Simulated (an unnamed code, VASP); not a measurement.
# C: VASP beside the unnamed code

Contents of POSCAR:

```
C
1.0
    0.0000000000      1.9373907776      1.5111648065
    1.9373907776      0.0000000000      1.5111648065
    1.9373907776      1.9373907776      0.0000000000
C
2
Direct
    0.5000000000      0.5000000000      0.5000000000
    0.7500000000      0.7500000000      0.7500000000
```

The input INCAR.step1:

```
  PREC = Accurate
  ENCUT = 1430
  ISMEAR = 0
  SIGMA = 0.05
  LREAL = False
  LASPH = True
  NELM = 120
  NBANDS = 11
  GGA = PE
  ALGO = Normal
  EDIFF = 1E-5
  LWAVE = True
  LCHARG = False
  GGA_COMPAT = False
```

File INCAR.step2:

```
  PREC = Accurate
  ENCUT = 1430
  EDIFF = 1E-6
  ISMEAR = 0
  SIGMA = 0.05
  LREAL = False
  LASPH = True
  NELM = 120
  ALGO = Normal
  ISIF = 2
  LWAVE = False
  LCHARG = True
  METAGGA = R2SCAN
  LMIXTAU = True
  LELF = True
  LVHAR = True
  NBANDS = 11
  ISTART = 1
  GGA_COMPAT = False
```

KPOINTS

```
Automatic mesh
0
Gamma
  12 12 12
```

Input for the unnamed code:

```yaml
crystal:
  lattice:
    - [0.0, 1.9373907776, 1.5111648065]
    - [1.9373907776, 0.0, 1.5111648065]
    - [1.9373907776, 1.9373907776, 0.0]
  atoms:
    - { symbol: C, position: [0.5, 0.5, 0.5] }
    - { symbol: C, position: [0.75, 0.75, 0.75] }
basis:
  ecutwfc: 500
kpoints:
  mp_grid: { grid: [12, 12, 12] }
hamiltonian:
  xc: r2scan
scf:
  occupations: { method: gaussian, width: 0.05 }
output:
  forces: true
  stress: true
  eigenvalues: true
```

Alike in both runs: task single point; functional r2SCAN; k mesh 12 × 12 × 12; occupations gaussian, width 0.05 eV; no spin polarisation.

|  | VASP | unnamed code |
| --- | --- | --- |
| version | VASP 6.6.1 | unnamed code |
| potentials or method | VASP PAW PBE potentials, release 64 (C_h) | scalar-relativistic, plane waves, PAW |
| plane-wave cutoff (eV) | 1430 | 500 |
| valence electrons in the cell | 8 | 8 |

The unnamed code gave:

- gap on the k mesh at the Fermi level (eV): none
- pressure (GPa): -0.9
- traceless stress, the component that is largest in VASP (GPa): 117.13

What did VASP give for the same quantities?

gap on the k mesh at the Fermi level (eV): none; pressure (GPa): -1.4; traceless stress, the component that is largest in VASP (GPa): 117.42.

VASP's potentials were made for PBE, not for r2SCAN. A gap of «none» marks a metal or a gap that the smearing closes.

How long it took:

|  | VASP | unnamed code |
| --- | --- | --- |
| wall time | not given | 5.3 s |
| run on | 1 core | 1 thread |
| processor | AMD EPYC 7R13 (Zen 3) | Intel Xeon at 2.5 GHz (Skylake/Cascade Lake) |
| launch command | `mpirun -np 1 vasp_std > vasp.out` | `dft run input.yaml --threads 1 --pin off --max-ram 2560MiB --backend cpu --events-out ev --progress --plain --runs-dir out` |

Each run was timed once on a shared host, so it is rough. A time includes anything else that the run computed. The unnamed code was a development build. These times show the scale of the cost.
